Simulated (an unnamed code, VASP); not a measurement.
**HfS2: VASP beside the unnamed code**

The input INCAR:

```
  PREC = Accurate
  ENCUT = 400
  EDIFF = 1E-6
  ISMEAR = 0
  SIGMA = 0.04
  LREAL = F
  LASPH = T
  NELM = 120
  ALGO = Normal
  ISIF = 2
  LWAVE = F
  LCHARG = F
  LDIPOL = T
  IDIPOL = 3
  DIPOL = 0.5 0.5 0.419
  GGA = PE
  IVDW = 13
  NBANDS = 43
  GGA_COMPAT = F
  NELMDL = -8
```

The input KPOINTS:

```
regular mesh
0
Gamma
  6 6 1
```

Contents of POSCAR:

```
HfS2
1.0
    0.0000000000      6.3428108485      0.0000000000
   -5.4930353262     -3.1714054242      0.0000000000
    0.0000000000      0.0000000000     21.0800000000
S Hf
6 3
Direct
    0.6666666667      0.6666666667      0.3515146222
    0.3333335051      0.9999996141      0.3514540982
    1.0000001743      0.3333330456      0.3512722501
    0.3329061690      0.3331042382      0.4874625745
    1.0002287300      0.6664677915      0.4874626545
    0.6668654644      1.0004274654      0.4874627690
    0.3330024376      0.6664650278      0.4193945477
    0.0001295425      0.0003308198      0.4193944636
    0.6668683828      0.3332035787      0.4193942645
```

Input for the unnamed code:

```yaml
crystal:
  lattice:
    - [0.0, 6.3428108485, 0.0]
    - [-5.4930353262, -3.1714054242, 0.0]
    - [0.0, 0.0, 21.08]
  atoms:
    - { symbol: S, position: [0.6666666667, 0.6666666667, 0.3515146222] }
    - { symbol: S, position: [0.3333335051, 0.9999996141, 0.3514540982] }
    - { symbol: S, position: [1.0000001743, 0.3333330456, 0.3512722501] }
    - { symbol: Hf, position: [0.3330024376, 0.6664650278, 0.4193945477] }
    - { symbol: Hf, position: [0.0001295425, 0.0003308198, 0.4193944636] }
    - { symbol: Hf, position: [0.6668683828, 0.3332035787, 0.4193942645] }
    - { symbol: S, position: [0.332906169, 0.3331042382, 0.4874625745] }
    - { symbol: S, position: [1.00022873, 0.6664677915, 0.4874626545] }
    - { symbol: S, position: [0.6668654644, 1.0004274654, 0.487462769] }
basis:
  ecutwfc: 420
kpoints:
  mp_grid: { grid: [6, 6, 1] }
hamiltonian:
  xc: pbe
  dispersion: d4
  pseudopotentials: { kind: paw, paw: { folder: soft_1 } }
scf:
  occupations: { method: gaussian, width: 0.04 }
  n_extra_bands: 9
  max_iter: 160
output:
  forces: true
  eigenvalues: true
efield:
  axis: 3
  dipole_correction: true
```

Alike in both runs: task single point; functional PBE; dispersion D4; k mesh 6 × 6 × 1; occupations gaussian, width 0.04 eV; no spin polarisation.

|  | VASP | unnamed code |
| --- | --- | --- |
| version | VASP 6.6.1 | unnamed code |
| potentials or method | VASP PAW PBE potentials, release 64 (S, Hf_pv), cutoff 400 eV | scalar-relativistic, plane waves, PAW |
| valence electrons in the cell | 66 | 114 |

```tsv
	VASP	unnamed code	unnamed code less VASP
gap on the k mesh at the Fermi level (eV)	1.38	1.36	-0.013
least direct gap on the mesh (eV)	1.86	1.85	-0.006
rms of the force components (eV/Å)	0.031	0.012	-0.0190
```

VASP's potentials hold 66 valence electrons a cell and the unnamed code's 114, so a difference there can come from the potentials and not from the codes. The unnamed code's warnings: structure snapped to symmetry.

Neither program's run includes spin-orbit coupling.

Cost of the runs:

|  | VASP | unnamed code |
| --- | --- | --- |
| wall time | not given | 13 s |
| run on | 1 core | 4 threads |
| processor | Intel Xeon Platinum 8488C (Sapphire Rapids) | Intel Xeon Platinum 8259CL (Skylake/Cascade Lake) |
| launch command | `mpirun -np 1 vasp_std > vasp.out` | `dft run input.yaml --threads 4 --pin off --max-ram 10240MiB --backend cpu --events-out ev --progress --plain --runs-dir out` |

Each run was timed once on a shared host, so it is rough. A run may also have computed things that aren't shown. The unnamed code was a development build.
